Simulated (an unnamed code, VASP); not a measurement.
## One calculation of AlN, two programs

POSCAR

```
AlN
1.0
    0.0587843221      2.1781144422      2.1781144422
    2.1781144422      0.0587843221      2.1781144422
    2.1781144422      2.1781144422      0.0587843221
Al N
1 1
Direct
    0.0019441439      0.0019441439      0.0019441439
    0.2480558561      0.2480558561      0.2480558561
```

INCAR.step1

```
PREC     = Accurate       # precision mode
ENCUT    = 520            # plane-wave cutoff, eV
EDIFF    = 1E-5           # SCF threshold, eV
ISMEAR   = 0              # smearing method
SIGMA    = 0.01           # smearing width, eV
LREAL    = F              # projectors in reciprocal space
LASPH    = T              # aspherical terms in the spheres
NELM     = 80             # most SCF steps
ALGO     = Normal         # electronic algorithm
ISIF     = 2              # what is computed and relaxed
LWAVE    = T              # write WAVECAR
GGA      = PE             # functional
NBANDS   = 11             # bands
```

The input INCAR.step2:

```
PREC     = Accurate       # precision mode
ENCUT    = 520            # plane-wave cutoff, eV
EDIFF    = 1E-6           # SCF threshold, eV
ISMEAR   = 0              # smearing method
SIGMA    = 0.01           # smearing width, eV
LREAL    = F              # projectors in reciprocal space
LASPH    = T              # aspherical terms in the spheres
NELM     = 80             # most SCF steps
ALGO     = Normal         # electronic algorithm
ISIF     = 2              # what is computed and relaxed
LWAVE    = F              # write WAVECAR
LCHARG   = T              # write CHGCAR
GGA      = PE             # functional
LHFCALC  = T              # exact exchange
HFSCREEN = 0.2079         # screening, 1/A
PRECFOCK = Normal       
LELF     = T              # ELF
LVHAR    = T            
ISTART   = 1            
NBANDS   = 11             # bands
```

Contents of KPOINTS:

```
regular mesh
0
Gamma
  8 8 8
```

Input for the unnamed code:

```yaml
crystal:
  lattice:
    - [0.0587843221, 2.1781144422, 2.1781144422]
    - [2.1781144422, 0.0587843221, 2.1781144422]
    - [2.1781144422, 2.1781144422, 0.0587843221]
  atoms:
    - { symbol: Al, position: [0.0019441439, 0.0019441439, 0.0019441439] }
    - { symbol: "N", position: [0.2480558561, 0.2480558561, 0.2480558561] }
kpoints:
  mp_grid: { grid: [8, 8, 8] }
  band_path:
    path:
      - [0.0, 0.0, 0.0]
      - [-0.5, -0.5, 0.0]
      - [-0.375, -0.375, 0.25]
      - [-0.375, 0.0, 0.375]
      - [0.0, 0.0, 0.5]
      - [-0.5, -0.25, 0.25]
      - [0.0, 0.5, 0.5]
    npoints: 1
hamiltonian:
  xc: hse06
scf:
  occupations: { method: fixed }
  n_extra_bands: 4
output:
  forces: true
  stress: true
  eigenvalues: true
```

Change from the starting cell: epitaxial_111 strain -3.0%.

Alike in both runs: task single point; functional HSE06; k mesh 8 × 8 × 8; no spin polarisation.

```csv
,VASP,unnamed code
version,VASP 6.6.1,unnamed code
potentials or method,"VASP PAW PBE potentials, release 64 (Al, N)","plane waves, PAW"
plane-wave cutoff (eV),520,420
occupations,"gaussian, width 0.01 eV",fixed
valence electrons in the cell,8,8
```

|  | VASP | unnamed code | unnamed code less VASP |
| --- | --- | --- | --- |
| gap on the k mesh at the Fermi level (eV) | 4.43 | 4.43 | +0.001 |
| pressure (GPa) | 10.9 | 11.0 | +0.09 |
| traceless stress, the component that is largest in VASP (GPa) | -5.86 | -5.81 | +0.053 |
| rms of the force components (eV/Å) | 0.004 | 0.003 | -0.0010 |

Atom by atom the forces differ by 0.001 eV/Å (rms over components). The unnamed code's warnings: stress exchange threshold loose, stress scf threshold loose.

Run times:

- unnamed code: 30 s of wall time on 1 NVIDIA H100 GPU, with 2 threads of an AMD EPYC 7R13 (Zen 3).

Each run was timed once on a host shared with other jobs, which can slow it. A time includes anything else that the run computed. The unnamed code was a development build.
